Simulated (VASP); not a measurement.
# TaSi10N16 (a cell with a defect) in VASP: a series of runs, part 2 of 2

VASP 6.6.1.

### Step 4. Single point, r2SCANh

The input, POSCAR:

```
TaSi10N16
1.0
    7.6633883300      0.0000000000      0.0000000000
   -3.8316941700      6.6366889800      0.0000000000
    0.0000000000      0.0000000000      5.8522780000
Si Ta N
10 1 16
Direct
    0.2287977200      0.8155833600      0.3645176900
    0.8169948300      0.5889321400      0.1266990900
    0.1726646900      0.4027159000      0.3722125900
    0.5944844500      0.7739594900      0.3756365200
    0.7606263900      0.1883354700      0.1266535000
    0.2288085300      0.8154694200      0.8888955100
    0.8341728300      0.6044574900      0.6266994600
    0.1726677800      0.4026129500      0.8808913000
    0.5945305700      0.7739437700      0.8777003100
    0.7792614400      0.1829054100      0.6266753200
    0.3969344500      0.2255234800     -0.3734492600
    0.3355892200      0.6598758100      0.3821049200
    0.6740025000      0.3441594900      0.1268906100
    0.9650195600      0.6814371300      0.3751266200
    0.3064923300      0.9391048500      0.1266746800
    0.6774212300      0.7183977400      0.1266919300
    0.3067000600      0.2863532000      0.3682954200
    0.0266808000      0.3393937600      0.1265484700
    0.7086627100      0.0376623200      0.3789683600
    0.3356544500      0.6597928200      0.8711956500
    0.6941114100      0.3486133600      0.6268717100
    0.9650523200      0.6814509100      0.8782723100
    0.2898104400      0.9334017400      0.6267196500
    0.6720824700      0.7068903700      0.6266687100
    0.3066234600      0.2861579600      0.8848611500
    0.0340038700      0.3430477200      0.6265760200
    0.7086961100      0.0376572600      0.8743587600
```

The input, INCAR.step1:

```
PREC = Accurate ; ENCUT = 580
EDIFF = 1E-5 ; ISMEAR = -1
SIGMA = 0.01 ; LREAL = F
LASPH = T ; NELM = 120
ALGO = Normal ; ISIF = 2
LWAVE = T ; NBANDS = 84
GGA = PE ; NELECT = 134.0
GGA_COMPAT = F
```

The input, INCAR.step2:

```
PREC = Accurate ; ENCUT = 580
EDIFF = 1E-6 ; ISMEAR = -1
SIGMA = 0.01 ; LREAL = F
LASPH = T ; NELM = 120
ALGO = Normal ; ISIF = 2
LWAVE = F ; LCHARG = T
METAGGA = R2SCAN ; LHFCALC = T
AEXX = 0.1 ; LMIXTAU = T
PRECFOCK = Fast ; LELF = T
LVHAR = T ; NBANDS = 84
ISTART = 1 ; NELECT = 134.0
GGA_COMPAT = F
```

The input, KPOINTS:

```
regular mesh
0
Gamma
  1 1 1
```

Command:

```bash
> cat potpaw_PBE.64/Si/POTCAR potpaw_PBE.64/Ta_pv/POTCAR potpaw_PBE.64/N/POTCAR > POTCAR
> cp INCAR.step1 INCAR
> mpirun -np 1 vasp_gam > vasp.out
> cp INCAR.step2 INCAR
> mpirun -np 1 vasp_gam > vasp.out
```

Wall time 2.1 min (1 thread of AMD EPYC 9R45 (Zen 5), shared host); peak memory 0.47 GiB.

Results (log left out):

* Free energy: -303.1573 eV
* Largest force: 0.557 eV/Å

Forces on the atoms (eV/Å):
```
Si   0.010  0.071 -0.050
Si  -0.070 -0.067  0.003
Si   0.152 -0.042 -0.003
Si   0.015 -0.002 -0.013
Si  -0.034  0.148  0.003
Si   0.009  0.083  0.048
Si  -0.023 -0.039  0.001
Si   0.152 -0.039  0.010
Si   0.015  0.001  0.015
Si   0.034  0.133 -0.002
Ta  -0.243  0.032  0.002
N   -0.018  0.001 -0.055
N    0.494  0.189 -0.004
N    0.035 -0.100  0.056
N   -0.061 -0.553  0.000
N   -0.109 -0.034 -0.003
N   -0.234  0.176  0.330
N    0.092  0.025  0.002
N   -0.054  0.041  0.045
N   -0.029  0.002  0.054
N    0.172  0.067 -0.004
N    0.030 -0.107 -0.056
N   -0.001 -0.129 -0.004
N   -0.052  0.017 -0.001
N   -0.234  0.179 -0.330
N    0.006 -0.094 -0.001
N   -0.055  0.040 -0.044
```

Levels at points of the mesh, in eV from the Fermi level:
| k point | band 65 | band 66 | band 67 | band 68 | band 69 | band 70 |
| --- | --- | --- | --- | --- | --- | --- |
| (0.00, 0.00, 0.00) | -0.69 | -0.51 | -0.32 | 4.26 | 4.62 | 4.65 |

Caveat: the k points lie up to 1.07 Å⁻¹ apart; the cell carries a net charge on a neutralising background, which shifts energy and pressure; the cell is charged against a uniform background, so pressure and absolute levels hang on convention; the PAW data sets were made with another functional, which shifts forces and pressure a little; spin-orbit coupling is left out, which moves the levels of the heavy elements.

### Step 5. Relaxation of the atoms, PBE

The input, INCAR:

```
ALGO = Normal
EDIFF = 1E-7
EDIFFG = -0.02
ENCUT = 520
GGA = PE
GGA_COMPAT = False
IBRION = 2
ISIF = 2
ISMEAR = -1
LASPH = True
LCHARG = False
LREAL = False
LWAVE = False
NELECT = 134.0
NELM = 120
NELMIN = 4
NSW = 90
PREC = Accurate
SIGMA = 0.01
```

The input, KPOINTS:

```
k-points
0
Gamma
  1 1 1
```

The input, POSCAR:

```
TaSi10N16
1.0
    7.6633883300      0.0000000000      0.0000000000
   -3.8316941700      6.6366889800      0.0000000000
    0.0000000000      0.0000000000      5.8522780000
Si Ta N
10 1 16
Direct
    0.2310993400      0.8249884700      0.3750000000
    0.8249884700      0.5938891400      0.1250000000
    0.1750115300      0.4061108600      0.3750000000
    0.5938891400      0.7689006600      0.3750000000
    0.7689006600      0.1750115300      0.1250000000
    0.2310993400      0.8249884700      0.8750000000
    0.8249884700      0.5938891400      0.6250000000
    0.1750115300      0.4061108600      0.8750000000
    0.5938891400      0.7689006600      0.8750000000
    0.7689006600      0.1750115300      0.6250000000
    0.4061108600      0.2310993400      0.1250000000
    0.3333333300      0.6666666700      0.3750000000
    0.6666666700      0.3333333300      0.1250000000
    0.9691753800      0.6699950300      0.3750000000
    0.2991803500      0.9691753800      0.1250000000
    0.6699950300      0.7008196500      0.1250000000
    0.3300049700      0.2991803500      0.3750000000
    0.0308246200      0.3300049700      0.1250000000
    0.7008196500      0.0308246200      0.3750000000
    0.3333333300      0.6666666700      0.8750000000
    0.6666666700      0.3333333300      0.6250000000
    0.9691753800      0.6699950300      0.8750000000
    0.2991803500      0.9691753800      0.6250000000
    0.6699950300      0.7008196500      0.6250000000
    0.3300049700      0.2991803500      0.8750000000
    0.0308246200      0.3300049700      0.6250000000
    0.7008196500      0.0308246200      0.8750000000
```

Command:

```bash
> cat potpaw_PBE.64/Si/POTCAR potpaw_PBE.64/Ta_pv/POTCAR potpaw_PBE.64/N/POTCAR > POTCAR
> mpirun -np 1 vasp_gam > vasp.out
```

Run time: 9.8 min. Hardware: 1 thread of AMD EPYC 9R45 (Zen 5), shared host; peak memory 0.39 GiB.

Results (log left out):

```
Free energy                  : -197.8600 eV
Energy gained by relaxing    : 153.2 meV/atom
Ionic steps                  : 45
Largest force after relaxing : 0.013 eV/Å
```

Forces on the atoms (eV/Å):
```
Si  -0.004  0.003  0.007
Si   0.004 -0.002  0.000
Si  -0.003  0.002 -0.008
Si   0.006 -0.001 -0.001
Si  -0.012 -0.005  0.000
Si  -0.004  0.003 -0.007
Si   0.007 -0.006  0.000
Si  -0.003  0.002  0.008
Si   0.006 -0.001  0.001
Si  -0.004  0.004  0.000
Ta   0.010 -0.002  0.000
N   -0.001  0.002  0.004
N    0.002 -0.006  0.000
N    0.002  0.001 -0.005
N   -0.010  0.002  0.000
N    0.004  0.000  0.000
N   -0.008 -0.001  0.007
N    0.005  0.004  0.000
N    0.005 -0.001 -0.002
N   -0.001  0.002 -0.004
N   -0.003 -0.006  0.000
N    0.002  0.001  0.005
N    0.001 -0.007  0.000
N   -0.001  0.003  0.000
N   -0.008 -0.001 -0.007
N    0.002  0.012  0.000
N    0.005 -0.001  0.002
```

The path:
| step | energy change (eV) | largest force (eV/Å) | pressure (GPa) |
| --- | --- | --- | --- |
| 1 | 0.0000 | 11.2855 | 29.22 |
| 3 | -3.5423 | 2.4578 | 26.87 |
| 5 | -3.4480 | 3.5095 | 26.97 |
| 7 | -3.9566 | 1.0402 | 26.62 |
| 9 | -4.0296 | 0.7265 | 26.99 |
| 11 | -4.0656 | 0.4717 | 27.44 |
| 13 | -4.0838 | 0.3108 | 27.31 |
| 15 | -4.0959 | 0.2572 | 27.34 |
| 17 | -4.1069 | 0.1562 | 27.32 |
| 19 | -4.1164 | 0.2209 | 27.12 |
| 21 | -4.1198 | 0.0987 | 27.15 |
| 23 | -4.1231 | 0.0851 | 27.21 |
| 25 | -4.1262 | 0.1110 | 27.22 |
| 27 | -4.1284 | 0.0912 | 27.22 |
| 29 | -4.1307 | 0.0854 | 27.21 |
| 31 | -4.1333 | 0.0806 | 27.17 |
| 33 | -4.1350 | 0.0784 | 27.14 |
| 35 | -4.1363 | 0.0542 | 27.16 |
| 37 | -4.1369 | 0.0404 | 27.13 |
| 39 | -4.1372 | 0.0258 | 27.12 |
| 41 | -4.1374 | 0.0209 | 27.11 |
| 43 | -4.1375 | 0.0255 | 27.09 |
| 45 | -4.1375 | 0.0126 | 27.08 |

Final structure:
```cif
data_structure
_symmetry_space_group_name_H-M 'P 1'
_symmetry_Int_Tables_number 1
_cell_length_a 7.6634
_cell_length_b 7.6634
_cell_length_c 5.8523
_cell_angle_alpha 90.000
_cell_angle_beta 90.000
_cell_angle_gamma 120.000
_cell_volume 297.64
loop_
_atom_site_label
_atom_site_type_symbol
_atom_site_fract_x
_atom_site_fract_y
_atom_site_fract_z
_atom_site_occupancy
Si1 Si 0.22893 0.81503 0.38712 1
Si2 Si 0.83452 0.60489 0.12500 1
Si3 Si 0.17290 0.40186 0.37950 1
Si4 Si 0.59432 0.77365 0.37602 1
Si5 Si 0.77965 0.18260 0.12500 1
Si6 Si 0.22893 0.81503 0.86288 1
Si7 Si 0.81729 0.58936 0.62500 1
Si8 Si 0.17290 0.40186 0.87050 1
Si9 Si 0.59432 0.77365 0.87398 1
Si10 Si 0.76061 0.18787 0.62500 1
Ta1 Ta 0.39782 0.22509 0.12500 1
N1 N 0.33535 0.65909 0.36956 1
N2 N 0.69547 0.34907 0.12500 1
N3 N 0.96535 0.68178 0.37661 1
N4 N 0.29013 0.93247 0.12500 1
N5 N 0.67228 0.70704 0.12500 1
N6 N 0.30764 0.28617 0.38391 1
N7 N 0.03453 0.34151 0.12500 1
N8 N 0.70831 0.03730 0.37267 1
N9 N 0.33535 0.65909 0.88044 1
N10 N 0.67494 0.34451 0.62500 1
N11 N 0.96535 0.68178 0.87339 1
N12 N 0.30695 0.93850 0.62500 1
N13 N 0.67727 0.71817 0.62500 1
N14 N 0.30764 0.28617 0.86609 1
N15 N 0.02680 0.33803 0.62500 1
N16 N 0.70831 0.03730 0.87733 1
```

Levels at points of the mesh, in eV from the Fermi level:
| k point | band 63 | band 64 | band 65 | band 66 | band 67 | band 68 | band 69 | band 70 | band 71 | band 72 |
| --- | --- | --- | --- | --- | --- | --- | --- | --- | --- | --- |
| (0.00, 0.00, 0.00) | -1.28 | -1.05 | -0.67 | -0.51 | -0.27 | 2.87 | 3.29 | 3.34 | 3.39 | 3.59 |

Caveat: the k points lie up to 1.07 Å⁻¹ apart; the cell carries a net charge on a neutralising background, which shifts energy and pressure; the cell is charged against a uniform background, so pressure and absolute levels hang on convention; spin-orbit coupling is left out, which moves the levels of the heavy elements.

### Step 6. Relaxation of the atoms, PBE

The input, INCAR:

```
SYSTEM = TaSi10N16
  PREC = Accurate
  ENCUT = 520
  EDIFF = 1E-7
  ISMEAR = -1
  SIGMA = 0.01
  LREAL = .False.
  LASPH = .True.
  NELM = 120
  ALGO = Normal
  ISIF = 2
  LWAVE = .False.
  LCHARG = .False.
  GGA = PE
  IBRION = 2
  NSW = 90
  EDIFFG = -0.02
  NELECT = 134.0
  GGA_COMPAT = .False.
  NELMIN = 4
```

The input, KPOINTS:

```
regular mesh
0
Gamma
  1 1 1
  0 0 0
```

The input, POSCAR:

```
TaSi10N16
1.0
    7.6633883300      0.0000000000      0.0000000000
   -3.8316941700      6.6366889800      0.0000000000
    0.0000000000      0.0000000000      5.8522780000
Si Ta N
10 1 16
Direct
    0.2279196500      0.8107211000      0.3860927300
    0.8335029800      0.6001252100      0.1238918100
    0.1720352800      0.3979509300      0.3782623700
    0.5937753900      0.7695187000      0.3749304000
    0.7785803200      0.1784708400      0.1238967800
    0.2310993400      0.8249884700      0.8750000000
    0.8162717400      0.5844438700      0.6238924400
    0.1750115300      0.4061108600      0.8750000000
    0.5937795000      0.7695202400      0.8728626700
    0.7600580400      0.1838962800      0.6238973900
    0.4061360000      0.2310820000     -0.3750000000
    0.3348585100      0.6551835600      0.3684504500
    0.6666666700      0.3333333300      0.1250000000
    0.9642886600      0.6769267900      0.3754885700
    0.2991803500      0.9691753800      0.1250000000
    0.6716341400      0.7028351300      0.1238982300
    0.3300049700      0.2991803500      0.3750000000
    0.0333830600      0.3381229300      0.1239106800
    0.7078947100      0.0331823000      0.3716439600
    0.3348623400      0.6551928500      0.8793565700
    0.6666666700      0.3333333300      0.6250000000
    0.9642896100      0.6769259900      0.8722960500
    0.2991803500      0.9691753800      0.6250000000
    0.6765531700      0.7137931800      0.6238945600
    0.3300049700      0.2991803500      0.8750000000
    0.0260915100      0.3348242200      0.6239127600
    0.7078892800      0.0331812700      0.8761510500
```

Potentials or basis: VASP PAW PBE potentials, release 64 (Si, Ta_pv, N).

Command:

```bash
> cat potpaw_PBE.64/Si/POTCAR potpaw_PBE.64/Ta_pv/POTCAR potpaw_PBE.64/N/POTCAR > POTCAR
> mpirun -np 1 vasp_gam > vasp.out
```

Run time: 9.1 min. Hardware: 1 thread of AMD EPYC 9R45 (Zen 5), shared host; peak memory 0.39 GiB.

The run converged. Its results:

* Free energy: -197.8600 eV
* Energy gained by relaxing: 201.1 meV/atom
* Ionic steps: 44
* Largest force after relaxing: 0.016 eV/Å

Forces in eV/Å, atoms in the order of the input:
```
Si  -0.003  0.005 -0.004
Si   0.003  0.001  0.000
Si   0.004  0.000 -0.003
Si  -0.001  0.000  0.000
Si   0.004 -0.003  0.002
Si   0.001  0.002  0.003
Si   0.000 -0.003  0.001
Si   0.002  0.002  0.002
Si   0.002  0.000 -0.002
Si   0.008 -0.006  0.001
Ta  -0.013 -0.004  0.003
N   -0.001  0.000 -0.001
N    0.000 -0.006  0.000
N    0.001 -0.007 -0.002
N   -0.002  0.003  0.001
N    0.009  0.013 -0.001
N   -0.007 -0.006  0.002
N    0.000  0.014  0.000
N    0.001 -0.001  0.001
N    0.002  0.000  0.003
N    0.004  0.001 -0.005
N    0.001 -0.004  0.004
N   -0.005  0.000  0.001
N    0.000  0.002 -0.001
N   -0.007 -0.001 -0.005
N   -0.003 -0.002 -0.001
N    0.000  0.000  0.002
```

Step by step:
```tsv
step	energy change (eV)	largest force (eV/Å)	pressure (GPa)
1	0.0000	11.4562	30.37
3	-4.4186	4.0831	27.63
5	-3.7705	9.8627	28.38
7	-5.1953	1.8154	26.89
9	-5.3359	0.5766	27.35
11	-5.3699	0.5370	27.67
13	-5.3897	0.3129	27.47
15	-5.4008	0.2320	27.50
17	-5.4090	0.1532	27.41
19	-5.4147	0.1434	27.18
21	-5.4173	0.1129	27.14
23	-5.4198	0.1089	27.12
25	-5.4220	0.0850	27.09
27	-5.4237	0.0761	27.12
29	-5.4252	0.0654	27.15
31	-5.4265	0.0806	27.14
33	-5.4276	0.0619	27.15
35	-5.4287	0.0497	27.15
37	-5.4291	0.0419	27.14
39	-5.4295	0.0515	27.12
41	-5.4296	0.0387	27.10
43	-5.4298	0.0244	27.09
44	-5.4299	0.0155	27.07
```

Final structure:
```yaml
crystal:
  lattice:
    - [7.66339, 0.00000, 0.00000]
    - [-3.83169, 6.63669, 0.00000]
    - [0.00000, 0.00000, 5.85228]
  atoms:
    - { symbol: Si, position: [0.22917, 0.81553, 0.36275] }
    - { symbol: Si, position: [0.81747, 0.58965, 0.12486] }
    - { symbol: Si, position: [0.17324, 0.40238, 0.37046] }
    - { symbol: Si, position: [0.59454, 0.77394, 0.37388] }
    - { symbol: Si, position: [0.76094, 0.18824, 0.12486] }
    - { symbol: Si, position: [0.22914, 0.81554, 0.88694] }
    - { symbol: Si, position: [0.83483, 0.60533, 0.62486] }
    - { symbol: Si, position: [0.17321, 0.40230, 0.87933] }
    - { symbol: Si, position: [0.59448, 0.77393, 0.87589] }
    - { symbol: Si, position: [0.77991, 0.18293, 0.62487] }
    - { symbol: Ta, position: [0.39833, 0.22575, 0.62489] }
    - { symbol: N, position: [0.33558, 0.65963, 0.38038] }
    - { symbol: N, position: [0.67519, 0.34480, 0.12492] }
    - { symbol: N, position: [0.96559, 0.68232, 0.37324] }
    - { symbol: N, position: [0.30724, 0.93889, 0.12484] }
    - { symbol: N, position: [0.67715, 0.71817, 0.12487] }
    - { symbol: N, position: [0.30837, 0.28710, 0.36595] }
    - { symbol: N, position: [0.02713, 0.33839, 0.12490] }
    - { symbol: N, position: [0.70869, 0.03764, 0.37720] }
    - { symbol: N, position: [0.33552, 0.65957, 0.86932] }
    - { symbol: N, position: [0.69590, 0.34948, 0.62501] }
    - { symbol: N, position: [0.96558, 0.68227, 0.87648] }
    - { symbol: N, position: [0.29026, 0.93306, 0.62483] }
    - { symbol: N, position: [0.67247, 0.70731, 0.62489] }
    - { symbol: N, position: [0.30813, 0.28678, 0.88389] }
    - { symbol: N, position: [0.03485, 0.34183, 0.62488] }
    - { symbol: N, position: [0.70869, 0.03763, 0.87253] }
```

Levels at points of the mesh, in eV from the Fermi level:
| k point | band 63 | band 64 | band 65 | band 66 | band 67 | band 68 | band 69 | band 70 | band 71 | band 72 |
| --- | --- | --- | --- | --- | --- | --- | --- | --- | --- | --- |
| (0.00, 0.00, 0.00) | -1.28 | -1.05 | -0.66 | -0.51 | -0.27 | 2.87 | 3.29 | 3.34 | 3.39 | 3.59 |

Caveat: the k points lie up to 1.07 Å⁻¹ apart; the cell carries a net charge on a neutralising background, which shifts energy and pressure; the cell is charged against a uniform background, so pressure and absolute levels hang on convention; spin-orbit coupling is left out, which moves the levels of the heavy elements.
